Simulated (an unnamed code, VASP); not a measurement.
## Mo3H: VASP beside the unnamed code

```
Mo H
1.0
     2.73705    0.00000    0.00000
    -0.91235    2.58051    0.00000
     0.00000    0.00000   21.30824
Mo H
3 1
Direct
  0.50000 0.50000 0.18772
  0.00000 0.00000 0.28882
  0.50000 0.50000 0.38991
  0.83333 0.83333 0.52647
```

Alike in both runs: task single point; functional PBE; k mesh 10 × 10 × 1; occupations gaussian, width 0.1 eV; collinear spin.

|  | VASP | unnamed code |
| --- | --- | --- |
| version | VASP 6.6.1 | unnamed code |
| potentials or method | VASP PAW PBE potentials, release 64 (Mo_sv, H) | scalar-relativistic, plane waves, PAW |
| plane-wave cutoff (eV) | 450 | 420 |
| valence electrons in the cell | 43 | 43 |

|  | VASP | unnamed code | unnamed code less VASP |
| --- | --- | --- | --- |
| gap on the k mesh at the Fermi level (eV) | none | none | - |
| rms of the force components (eV/Å) | 0.300 | 0.294 | -0.0060 |
| net moment per atom (μB) | 0.18 | 0.18 | 0.000 |
| size of the moment on the site where the two differ most (μB) | 0.30 | 0.64 | +0.345 |
| work function, face that differs most (eV) | 5.84 | 5.84 | -0.002 |

Site moments also hang on the region over which each program counts them. Atom by atom the forces differ by 0.011 eV/Å (rms over components). A gap of «none» marks a metal or a gap that the smearing closes. With one functional, cell and mesh, what is left measures potentials, basis and numerics.

Run times:

- unnamed code: 51 s of wall time on 1 thread of an Arm Neoverse V1, started by `dft run input.yaml --threads 1 --pin off --max-ram 3072MiB --backend cpu --events-out ev --progress --plain --runs-dir out`.

Each run was timed once on a shared host, so it is rough. A time includes anything else that the run computed. The unnamed code was a development build. These times show the scale of the cost.
